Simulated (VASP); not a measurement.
Input of a VASP 6.6.1 run:

INCAR

```
SYSTEM = ZnS
PREC = Accurate ; ENCUT = 500
EDIFF = 1E-6 ; ISMEAR = 0
SIGMA = 0.02 ; LREAL = .FALSE.
LASPH = .TRUE. ; NELM = 120
ALGO = Normal ; ISIF = 2
LWAVE = .FALSE. ; LCHARG = .FALSE.
GGA = PE ; NBANDS = 16
GGA_COMPAT = .FALSE.
```

The input KPOINTS:

```
Automatic mesh
0
G
  9 9 9
  0 0 0
```

POSCAR

```
ZnS
1.0
    3.8679403874      0.0000000000      0.0000000000
   -1.9339701937      3.3497346358      0.0000000000
    0.0000000000      2.2331564239      3.1229757471
Zn S
1 1
Direct
    0.0000000000      0.0000000000      0.0000000000
    0.7500000000      0.5000000000      0.7500000000
```

Potentials or basis: VASP PAW PBE potentials, release 64 (Zn, S).

Run with:

```console
$ cat potpaw_PBE.64/Zn/POTCAR potpaw_PBE.64/S/POTCAR > POTCAR
$ mpirun -np 1 vasp_std > vasp.out
```

(1) Estimate the band gap on the k mesh.

(2) Predict the pressure.

(3) Estimate the largest force.

Results:

(1) 1.98 eV.

(2) -0.1 GPa.

(3) 0.066 eV/Å.

Cost: the PBE single point behind this (2 atoms in its input) took 78 s on one MPI rank of Intel Xeon 8481C. The host was shared with other jobs.
